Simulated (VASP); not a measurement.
# GeSb4Te7 (P-3m1) in VASP: single point with LDA

Aim: the single point of GeSb4Te7 with LDA.

Program: VASP 6.6.1. These are calculated values, not measurements. Logs are shortened: lines on timing, memory, paths and dates and some standing lists are left out, and cuts for length are marked.

## 1. The cell of the first run

Symmetry: P-3m1, No. 164, trigonal system. Conventional cell: a = 4.289 Å, b = 4.289 Å, c = 24.638 Å, α = 90.00°, β = 90.00°, γ = 120.00°. Within 4.1 Å of Te (site symmetry 3m) lie 3 Sb at 3.00 Å and 3 Te at 4.06 Å. Within 4.5 Å of Te (site symmetry -3m) lie 6 Sb at 3.18 Å and 12 Te at 4.29 to 4.45 Å. Te (site symmetry 3m) has 3 Ge at 3.00 Å and 3 Sb at 3.19 Å within 3.9 Å. Within 4.1 Å of Te (site symmetry 3m) lie 3 Sb at 3.01 Å and 3 Te at 4.06 Å. Within 4.0 Å of Sb (site symmetry 3m) lie 6 Te at 3.00 to 3.19 Å. Sb (site symmetry 3m) has 6 Te at 3.01 to 3.18 Å within 4.0 Å. Ge (site symmetry -3m) has 6 Te at 3.00 Å within 3.9 Å.

## 2. Single point, LDA

Contents of INCAR:

```
  ALGO = Normal
  EDIFF = 1E-6
  ENCUT = 520
  ISIF = 2
  ISMEAR = -1
  LASPH = True
  LCHARG = True
  LELF = True
  LREAL = False
  LVHAR = True
  LWAVE = False
  NBANDS = 50
  NELM = 100
  PREC = Accurate
  SIGMA = 0.05
```

Contents of KPOINTS:

```
k-points
0
Gamma
  7 7 2
```

Contents of POSCAR:

```
GeSb4Te7
1.0
    4.2893002584      0.0000000000      0.0000000000
   -2.1446501292      3.7146429882      0.0000000000
    0.0000000000      0.0000000000     24.6377784500
Te Sb Ge
7 4 1
Direct
    0.0000000000      0.0000000000      0.2810217100
    0.0000000000      0.0000000000      0.0000000000
    0.3333333333      0.6666666667      0.5686057000
    0.6666666667      0.3333333333      0.4313943000
    0.0000000000      0.0000000000      0.7189782900
    0.6666666667      0.3333333333      0.1502681300
    0.3333333333      0.6666666667      0.8497318700
    0.6666666667      0.3333333333      0.6502485000
    0.3333333333      0.6666666667      0.0811013800
    0.3333333333      0.6666666667      0.3497515000
    0.6666666667      0.3333333333      0.9188986200
    0.0000000000      0.0000000000      0.5000000000
```

Potentials or basis: VASP PAW LDA potentials, release 64 (Te, Sb, Ge_d).

Run with:

```console
> cat potpaw_LDA.64/Te/POTCAR potpaw_LDA.64/Sb/POTCAR potpaw_LDA.64/Ge_d/POTCAR > POTCAR
> mpirun -np 1 vasp_std > vasp.out
```

OUTCAR:

```text
EDIFF = 1E-6
   ENCUT = 520
   ISIF = 2
   ISMEAR = -1
   LASPH = True
   LREAL = False
   NELM = 100
   PREC = Accurate

 ion  position               nearest neighbor table
   1  0.000  0.000  0.281-  10 3.00  10 3.00  10 3.00
   2  0.000  0.000  0.000-   9 3.18  11 3.18   9 3.18  11 3.18  11 3.18   9 3.18
   3  0.333  0.667  0.569-  12 3.00  12 3.00  12 3.00   8 3.19   8 3.19   8 3.19
   4  0.667  0.333  0.431-  12 3.00  12 3.00  12 3.00  10 3.19  10 3.19  10 3.19
   5  0.000  0.000  0.719-   8 3.00   8 3.00   8 3.00
   6  0.667  0.333  0.150-   9 3.01   9 3.01   9 3.01
   7  0.333  0.667  0.850-  11 3.01  11 3.01  11 3.01
   8  0.667  0.333  0.650-   5 3.00   5 3.00   5 3.00   3 3.19   3 3.19   3 3.19
   9  0.333  0.667  0.081-   6 3.01   6 3.01   6 3.01   2 3.18   2 3.18   2 3.18
  10  0.333  0.667  0.350-   1 3.00   1 3.00   1 3.00   4 3.19   4 3.19   4 3.19
  11  0.667  0.333  0.919-   7 3.01   7 3.01   7 3.01   2 3.18   2 3.18   2 3.18
  12  0.000  0.000  0.500-   3 3.00   4 3.00   3 3.00   4 3.00   4 3.00   3 3.00

  LATTYP: Found a hexagonal cell.
 ALAT       =     4.2893002584
 C/A-ratio  =     5.7440088046

  Lattice vectors:

 A1 = (   4.2893002584,   0.0000000000,   0.0000000000)
 A2 = (  -2.1446501292,   3.7146429882,   0.0000000000)
 A3 = (   0.0000000000,   0.0000000000,  24.6377784500)

Analysis of symmetry for initial positions (statically):
=====================================================================
 Subroutine PRICEL returns:
 Original cell was already a primitive cell.

 Routine SETGRP: Setting up the symmetry group for a
 hexagonal supercell.

 Subroutine GETGRP returns: Found 12 space group operations
 (whereof 12 operations were pure point group operations)
 out of a pool of 24 trial point group operations.

The static configuration has the point symmetry D_3d.

Analysis of symmetry for dynamics (positions and initial velocities):
=====================================================================
 Subroutine PRICEL returns:
 Original cell was already a primitive cell.

 Routine SETGRP: Setting up the symmetry group for a
 hexagonal supercell.

 Subroutine GETGRP returns: Found 12 space group operations
 (whereof 12 operations were pure point group operations)
 out of a pool of 24 trial point group operations.

The dynamic configuration has the point symmetry D_3d.

 Subroutine INISYM returns: Found 12 space group operations
 (whereof 12 operations are pure point group operations),
 and found     1 'primitive' translations

----------------------------------------------------------------------------------------

                                     Primitive cell

  volume of cell :     392.5591

  direct lattice vectors                    reciprocal lattice vectors
     4.289300258  0.000000000  0.000000000     0.233138260  0.134602437  0.000000000
    -2.144650129  3.714642988  0.000000000     0.000000000  0.269204875  0.000000000
     0.000000000  0.000000000 24.637778450     0.000000000  0.000000000  0.040588075

  length of vectors
     4.289300258  4.289300258 24.637778450     0.269204875  0.269204875  0.040588075

  position of ions in fractional coordinates (direct lattice)
     0.000000000  0.000000000  0.281021710
     0.000000000  0.000000000  0.000000000
     0.333333333  0.666666667  0.568605700
     0.666666667  0.333333333  0.431394300
     0.000000000  0.000000000  0.718978290
     0.666666667  0.333333333  0.150268130
     0.333333333  0.666666667  0.849731870
     0.666666667  0.333333333  0.650248500
     0.333333333  0.666666667  0.081101380
     0.333333333  0.666666667  0.349751500
     0.666666667  0.333333333  0.918898620
     0.000000000  0.000000000  0.500000000

  ion indices of the primitive-cell ions
   primitive index   ion index
                 1           1
                 2           2
                 3           3
                 4           4
                 5           5
                 6           6
                 7           7
                 8           8
                 9           9
                10          10
                11          11
                12          12

----------------------------------------------------------------------------------------

 KPOINTS: k-points

Automatic generation of k-mesh.
 Grid dimensions read from file:
 generate k-points for:    7    7    2

 Generating k-lattice:

  Cartesian coordinates                     Fractional coordinates (reciprocal lattice)
     0.033305466  0.019228920  0.000000000     0.142857143  0.000000000  0.000000000
     0.000000000  0.038457839  0.000000000     0.000000000  0.142857143  0.000000000
     0.000000000  0.000000000  0.020294038     0.000000000  0.000000000  0.500000000

  Length of vectors
     0.038457839  0.038457839  0.020294038

  Shift w.r.t. Gamma in fractional coordinates (k-lattice)
     0.000000000  0.000000000  0.000000000

 Subroutine IBZKPT returns following result:
 ===========================================

 Found     16 irreducible k-points:

 Following reciprocal coordinates:
            Coordinates               Weight
  0.000000  0.000000  0.000000      1.000000
  0.142857  0.000000  0.000000      6.000000
  0.285714  0.000000  0.000000      6.000000
  0.428571  0.000000  0.000000      6.000000
  0.142857  0.142857  0.000000      6.000000
  0.285714  0.142857  0.000000     12.000000
[... 8 lines left out ...]
  0.428571  0.142857  0.500000      6.000000
  0.285714  0.285714  0.500000      6.000000
   k-points           NKPTS =     16   k-points in BZ     NKDIM =     16   number of bands    NBANDS=     50
   number of dos      NEDOS =    301   number of ions     NIONS =     12
   total plane-waves  NPLWV = 196608
   dimension x,y,z NGX =    32 NGY =   32 NGZ =  192
   dimension x,y,z NGXF=    64 NGYF=   64 NGZF=  384
   ions per type =               7   4   1
   NGX,Y,Z   is equivalent  to a cutoff of  12.40, 12.40, 12.96 a.u.
   NGXF,Y,Z  is equivalent  to a cutoff of  24.81, 24.81, 25.91 a.u.
 SYSTEM =  unknown system
   PREC   = accura    normal or accurate (medium, high low for compatibility)
   ISTART =      0    job   : 0-new  1-cont  2-samecut
   ICHARG =      2    charge: 1-file 2-atom 10-const
   ISPIN  =      1    spin polarized calculation?
   LNONCOLLINEAR =      F non collinear calculations
   LSORBIT =      F    spin-orbit coupling
   LASPH  =      T    aspherical Exc in radial PAW
   ENCUT  =  520.0 eV  38.22 Ry    6.18 a.u.   7.98  7.98 45.81*2*pi/ulx,y,z
   NELM   =    100;   NELMIN=  2; NELMDL= -5     # of ELM steps
   EDIFF  = 0.1E-05   stopping-criterion for ELM
   LREAL  =      F    real-space projection
   EDIFFG = 0.1E-04   stopping-criterion for IOM
   NSW    =      0    number of steps for IOM
   IBRION =     -1    ionic relax: 0-MD 1-quasi-New 2-CG
   NFREE  =      0    steps in history (QN), initial steepest desc. (CG)
   ISIF   =      2    stress and relaxation
   ISYM   =      2    0-nonsym 1-usesym 2-fastsym
   POTIM  = 0.5000    time-step for ionic-motion
   TEBEG  =    0.0;   TEEND  =   0.0 temperature during run
   PSTRESS=    0.0 pullay stress
   NELECT =      76.0000    total number of electrons
   NUPDOWN=      -1.0000    fix difference up-down
   EMIN   =  10.00;   EMAX   =-10.00  energy-range for DOS
   EFERMI =   0.00;   METHOD = LEGACY
   ISMEAR =    -1;   SIGMA  =   0.05  broadening in eV -4-tet -1-fermi 0-gaus
   EFERMI_NEDOS =   21; number of points for ismear=-14 and -15
   IALGO  =     38    algorithm
   IMIX   =      4    mixing-type and parameters
     AMIX     =   0.40;   BMIX     =  1.00
     AMIX_MAG =   1.60;   BMIX_MAG =  1.00
  volume/ion in A,a.u.               =      32.71       220.76
  Fermi-wavevector in a.u.,A,eV,Ry     =   0.947060  1.789685 12.203383  0.896923
  Thomas-Fermi vector in A             =   2.075118
   LORBIT       =      0    0 simple, 1 ext, 2 COOP (PROOUT), +10 PAW based schemes
   GGA     = CA    functional components
   LHFCALC =     F    Hartree Fock is set to
   AEXX    =    0.0000 exact exchange contribution
   IVDW    =     0    specifies the selected vdW correction
   LEPSILON=     F    determine dielectric tensor
   LRPA    =     F    only Hartree local field effects (RPA)
 non-spin polarized calculation
  energy-cutoff  :      520.00
  volume of cell :      392.56
 maximum number of plane-waves:     10616
 NGX is ok and might be reduce to    32

 number of electron      76.0000012 magnetization

 Free energy of the ion-electron system (eV)
  ---------------------------------------------------
  ext. energy  EPLUGINS =         0.00000000
  ---------------------------------------------------
  free energy    TOTEN  =       -52.12829758 eV

  energy without entropy =      -52.12776495  energy(sigma->0) =      -52.12803126

 E-fermi :   5.8294     XC(G=0):  -9.3580

 val. band max:        5.6427470964   @ k =   0.0000   0.0000   0.5000
 cond. band min:       5.9956303693   @ k =   0.0000   0.0000   0.5000
 fundamental gap:      0.3528832729
 Fermi energy:         5.8294073050

 k-point     1 :       0.0000    0.0000    0.0000
  band No.  band energies     occupation
      1     -19.1668      2.00000
      2     -19.1668      2.00000
      3     -19.1623      2.00000
      4     -19.1593      2.00000
      5     -19.1593      2.00000
      6      -7.2890      2.00000
[... 42 lines left out ...]
     49       7.4612      0.00000
     50       7.4913      0.00000

 k-point     2 :       0.1429    0.0000    0.0000
  band No.  band energies     occupation
      1     -19.1672      2.00000
      2     -19.1667      2.00000
      3     -19.1621      2.00000
      4     -19.1593      2.00000
      5     -19.1590      2.00000
      6      -7.1078      2.00000
[... 734 lines left out ...]
 k-point    16 :       0.2857    0.2857    0.5000
  band No.  band energies     occupation
      1     -19.1683      2.00000
      2     -19.1674      2.00000
      3     -19.1609      2.00000
      4     -19.1588      2.00000
      5     -19.1581      2.00000
      6      -5.4570      2.00000
[... 42 lines left out ...]
     49       9.3263      0.00000
     50       9.4028      0.00000

------------------------ aborting loop because EDIFF is reached ----------------------------------------

  FORCE on cell =-STRESS in cart. coord.  units (eV):
  Direction    XX          YY          ZZ          XY          YZ          ZX
  --------------------------------------------------------------------------------------
  -------------------------------------------------------------------------------------
  Total       -6.1481671     -6.1481671     -6.6715587      0.0000000      0.0000000      0.0000000
  in kB      -25.0929183    -25.0929183    -27.2290707      0.0000000      0.0000000      0.0000000
  external PRESSURE =     -25.8049691 kB  Pullay stress =       0.0000000 kB

 VOLUME and BASIS-vectors are now :
 -----------------------------------------------------------------------------
  energy-cutoff  :      520.00
  volume of cell :      392.56
      direct lattice vectors                 reciprocal lattice vectors
     4.289300258  0.000000000  0.000000000     0.233138260  0.134602437  0.000000000
    -2.144650129  3.714642988  0.000000000     0.000000000  0.269204875  0.000000000
     0.000000000  0.000000000 24.637778450     0.000000000  0.000000000  0.040588075

 POSITION                                       TOTAL-FORCE (eV/Angst)
 -----------------------------------------------------------------------------------
      0.00000      0.00000      6.92375        -0.000000     -0.000000      0.061536
      0.00000      0.00000      0.00000         0.000000      0.000000     -0.000000
     -0.00000      2.47643     14.00918        -0.000000     -0.000000     -0.007619
      2.14465      1.23821     10.62860         0.000000      0.000000      0.007619
      0.00000      0.00000     17.71403         0.000000      0.000000     -0.061536
      2.14465      1.23821      3.70227         0.000000      0.000000     -0.076560
     -0.00000      2.47643     20.93551         0.000000     -0.000000      0.076560
      2.14465      1.23821     16.02068        -0.000000      0.000000     -0.038131
     -0.00000      2.47643      1.99816         0.000000     -0.000000     -0.061644
     -0.00000      2.47643      8.61710         0.000000      0.000000      0.038131
      2.14465      1.23821     22.63962         0.000000      0.000000      0.061644
      0.00000      0.00000     12.31889         0.000000      0.000000     -0.000000
 -----------------------------------------------------------------------------------
    total drift:                               -0.000000      0.000000      0.000000

  FREE ENERGIE OF THE ION-ELECTRON SYSTEM (eV)
  ---------------------------------------------------
  free  energy   TOTEN  =       -52.1282975785 eV

  energy  without entropy=      -52.1277649508  energy(sigma->0) =      -52.12803126
```

Wall time 9.3 min (1 thread of Intel Xeon Platinum 8375C at 2.90GHz (Ice Lake), shared host); peak memory 0.52 GiB.

What came out:

- Free energy: -52.1283 eV
- Pressure: -2.6 GPa
- Largest force: 0.077 eV/Å
- Band gap on the k mesh: 0.35 eV

Forces on the atoms (eV/Å):
```
Te   0.000  0.000  0.062
Te   0.000  0.000  0.000
Te   0.000  0.000 -0.008
Te   0.000  0.000  0.008
Te   0.000  0.000 -0.062
Te   0.000  0.000 -0.077
Te   0.000  0.000  0.077
Sb   0.000  0.000 -0.038
Sb   0.000  0.000 -0.062
Sb   0.000  0.000  0.038
Sb   0.000  0.000  0.062
Ge   0.000  0.000  0.000
```

Levels at points of the mesh, in eV from the valence-band top:
| k point | band 36 | band 37 | band 38 | band 39 | band 40 | band 41 |
| --- | --- | --- | --- | --- | --- | --- |
| (0.00, 0.00, 0.00) | -0.97 | -0.26 | -0.08 | 0.46 | 0.51 | 0.66 |
| (0.00, 0.00, 0.50) | -0.89 | -0.34 | 0.00 | 0.35 | 0.59 | 0.62 |

Caveat: spin-orbit coupling is left out, which moves the levels of the heavy elements. A k mesh can miss the band edges.
